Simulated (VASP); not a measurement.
A run of VASP 6.6.1 is set up as follows.

The input INCAR:

```
SYSTEM = Al2O3
PREC     = Accurate       ! precision mode
ENCUT    = 600            ! plane-wave cutoff, eV
EDIFF    = 1E-6           ! SCF threshold, eV
ISMEAR   = 0              ! smearing method
SIGMA    = 0.05           ! smearing width, eV
LREAL    = .FALSE.        ! projectors in reciprocal space
LASPH    = .TRUE.         ! aspherical terms in the spheres
NELM     = 120            ! most SCF steps
ALGO     = Normal         ! electronic algorithm
ISIF     = 2              ! what is computed and relaxed
LWAVE    = .FALSE.        ! write WAVECAR
LCHARG   = .FALSE.        ! write CHGCAR
GGA      = PS             ! functional
NBANDS   = 20             ! bands
GGA_COMPAT= .FALSE.
```

Contents of KPOINTS:

```
regular mesh
0
G
  9 9 9
  0 0 0
```

POSCAR

```
Al2O3
1.0
    1.4882922619      0.8592659380      5.9264790066
   -1.4882922619      0.8592659380      5.9264790066
    0.0000000000     -1.7185318762      5.9264790065
Al O
2 3
Direct
    0.8070662345      0.8070662345      0.8070662345
    0.3067220637      0.3067220637      0.3067220637
    0.9717869623      0.9717869623      0.9717869623
    0.4178883852      0.4178883852      0.4178883852
    0.1935353343      0.1935353343      0.1935353343
```

Potentials or basis: VASP PAW PBE potentials, release 64 (Al, O).

Run with:

```sh
$ cat potpaw_PBE.64/Al/POTCAR potpaw_PBE.64/O/POTCAR > POTCAR
$ mpirun -np 1 vasp_std > vasp.out
```

Problem. Estimate the pressure.

Solution. 1.4 GPa.

Problem. Predict the largest force.

Solution. 0.129 eV/Å.

Stress tensor (GPa, compression positive):
```
 6.09  0.00  0.00
 0.00  6.09  0.00
 0.00  0.00 -8.13
```

Caveat: the stress differs along the axes, from -8 to 6 GPa; the PAW data sets were made with another functional, which shifts forces and pressure a little.

Time and hardware: the PBEsol single point behind this (5 atoms in its input) took 8.7 min on one MPI rank of Intel Xeon 8259CL. The host was shared, so the time is rough.
